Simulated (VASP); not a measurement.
Here is a VASP 6.6.1 calculation.

The input POSCAR:

```
PaH2
1.0
    0.0000000000      2.6452096863      2.6452096863
    2.6452096863      0.0000000000      2.6452096863
    2.6452096863      2.6452096863      0.0000000000
Pa H
1 2
Direct
    0.0000000000      0.0000000000      0.0000000000
    0.2500000000      0.2500000000      0.2500000000
    0.7500000000      0.7500000000      0.7500000000
```

Contents of INCAR.step1:

```
ALGO = Normal
EDIFF = 1E-6
ENCUT = 520
GGA = PE
GGA_COMPAT = F
ISIF = 2
ISMEAR = 0
LASPH = T
LCHARG = T
LMAXMIX = 6
LORBMOM = T
LREAL = F
LSORBIT = T
LWAVE = F
MAGMOM = 1.155 1.155 1.155 0 0 0 0 0 0
NBANDS = 28
NELM = 150
PREC = Accurate
SIGMA = 0.05
```

File KPOINTS.step1:

```
k-points
0
Gamma
  12 12 12
```

File INCAR.step2:

```
ALGO = Normal
EDIFF = 1E-6
ENCUT = 520
GGA = PE
GGA_COMPAT = F
ICHARG = 11
ISIF = 2
ISMEAR = -5
LASPH = T
LCHARG = F
LMAXMIX = 6
LORBIT = 11
LORBMOM = T
LREAL = F
LSORBIT = T
LWAVE = F
MAGMOM = 1.155 1.155 1.155 0 0 0 0 0 0
NEDOS = 2001
NELM = 150
PREC = Accurate
SIGMA = 0.05
```

Contents of KPOINTS.step2:

```
k-points
0
Gamma
  18 18 18
```

Potentials or basis: VASP PAW PBE potentials, release 64 (Pa, H).

Run with:

```sh
$ cat potpaw_PBE.64/Pa/POTCAR potpaw_PBE.64/H/POTCAR > POTCAR
$ cp INCAR.step1 INCAR
$ cp KPOINTS.step1 KPOINTS
$ mpirun -np 1 vasp_ncl > vasp.out
$ cp INCAR.step2 INCAR
$ cp KPOINTS.step2 KPOINTS
$ mpirun -np 1 vasp_ncl > vasp.out
```

Q: What does it give for the net moment?

A: 0.93 μB per cell.

Moments on the atoms (μB; x, y, z):
```
Pa  0.45 0.45 0.45
H   0.00 0.00 0.00
H   0.00 0.00 0.00
```

The VASP run behind this (3 atoms in its input) took 33 min (wall time) on one MPI rank of Intel Xeon Platinum 8124M (Skylake/Cascade Lake). The host was shared with other jobs.
